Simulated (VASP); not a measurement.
The system is In2O3.

```
In O
1.0
    -5.05850    5.05850    5.05850
     5.05850   -5.05850    5.05850
     5.05850    5.05850   -5.05850
In O
16 24
Direct
  0.50000 0.50000 0.50000
  0.50000 0.00000 0.00000
  0.00000 0.50000 0.00000
  0.00000 0.00000 0.50000
  0.25000 0.71630 0.46630
  0.75000 0.78370 0.03370
  0.46630 0.25000 0.71630
  0.03370 0.75000 0.78370
  0.71630 0.46630 0.25000
  0.78370 0.03370 0.75000
  0.75000 0.28370 0.53370
  0.25000 0.21630 0.96630
  0.53370 0.75000 0.28370
  0.96630 0.25000 0.21630
  0.28370 0.53370 0.75000
  0.21630 0.96630 0.25000
  0.53540 0.77080 0.54700
  0.72380 0.98840 0.95300
  0.96460 0.51160 0.23540
  0.77620 0.72920 0.26460
  0.54700 0.53540 0.77080
  0.95300 0.72380 0.98840
  0.23540 0.96460 0.51160
  0.26460 0.77620 0.72920
  0.77080 0.54700 0.53540
  0.98840 0.95300 0.72380
  0.51160 0.23540 0.96460
  0.72920 0.26460 0.77620
  0.46460 0.22920 0.45300
  0.27620 0.01160 0.04700
  0.03540 0.48840 0.76460
  0.22380 0.27080 0.73540
  0.45300 0.46460 0.22920
  0.04700 0.27620 0.01160
  0.76460 0.03540 0.48840
  0.73540 0.22380 0.27080
  0.22920 0.45300 0.46460
  0.01160 0.04700 0.27620
  0.48840 0.76460 0.03540
  0.27080 0.73540 0.22380
```

```yaml
Program: VASP 6.6.1
Task: relaxation of cell and atoms
Functional: LDA
Potentials_or_basis: VASP PAW LDA potentials, release 64 (In_d, O)
Cutoff: 600 eV
k_mesh: 2 × 2 × 2
Occupations: gaussian, width 0.01 eV
Spin: no spin polarisation
```

At the start: pressure -2.8 GPa; volume 12.94 Å³/atom.

Task: Where does the relaxation end?

Result: Over 9 steps the energy falls by 4.6 meV/atom and the volume is 12.76 Å³/atom (-1.4 %); space group Ia-3 (No. 206, to 0.1 Å) before and after.

The path:
```
step  energy change (eV)  largest force (eV/Å)  pressure (GPa)  volume (Å³)
   1              0.0000                0.3667           -2.83       517.76
   2             -0.0689                0.0739            3.41       500.82
   3             -0.1354                0.1986            0.72       507.74
   4             -0.1731                0.0792            0.19       509.70
   5             -0.1756                0.0816            0.01       510.33
   6             -0.1812                0.0412           -0.02       510.65
   7             -0.1823                0.0404           -0.07       511.01
   8             -0.1826                0.0308           -0.06       510.90
   9             -0.1836                0.0091            0.05       510.58
```

Final structure:
```xyz
40
Lattice="-5.0350 5.0350 5.0350 5.0350 -5.0350 5.0350 5.0350 5.0350 -5.0350" Properties=species:S:1:pos:R:3 pbc="T T T"
In    2.5175    2.5175    2.5175
In   -2.5175    2.5175    2.5175
In   -2.5175    2.5175    7.5525
In   -2.5175    7.5525    2.5175
In    4.6998    0.0000    2.5175
In    0.3352    0.0000    7.5525
In    2.5175    4.6998    0.0000
In    7.5525    0.3352    0.0000
In    0.0000    2.5175    4.6998
In    0.0000    7.5525    0.3352
In    0.3352    5.0350    2.5175
In    4.6998    5.0350   -2.5175
In    2.5175    0.3352    5.0350
In   -2.5175    4.6998    5.0350
In    5.0350    2.5175    0.3352
In    5.0350   -2.5175    4.6998
O     3.9301    1.5522    3.8433
O     6.1399    3.4828    3.8433
O    -1.1049    3.4828    6.2267
O     1.1049    1.5522    6.2267
O     3.8433    3.9301    1.5522
O     3.8433    6.1399    3.4828
O     6.2267   -1.1049    3.4828
O     6.2267    1.1049    1.5522
O     1.5522    3.8433    3.9301
O     3.4828    3.8433    6.1399
O     3.4828    6.2267   -1.1049
O     1.5522    6.2267    1.1049
O     1.1049    3.4828    1.1917
O    -1.1049    1.5522    1.1917
O     6.1399    1.5522   -1.1917
O     3.9301    3.4828   -1.1917
O     1.1917    1.1049    3.4828
O     1.1917   -1.1049    1.5522
O    -1.1917    6.1399    1.5522
O    -1.1917    3.9301    3.4828
O     3.4828    1.1917    1.1049
O     1.5522    1.1917   -1.1049
O     1.5522   -1.1917    6.1399
O     3.4828   -1.1917    3.9301
```

Caveat: the k points lie up to 0.44 Å⁻¹ apart in the final cell.

Cost: the LDA cell relaxation behind this (40 atoms in its input) took 9.9 min (wall time) on one NVIDIA H100 GPU, with one MPI rank of AMD EPYC 7R13 (Zen 3). Command: `mpirun -np 1 vasp_std > vasp.out`. The host and GPU were shared with other jobs, which can slow a run.
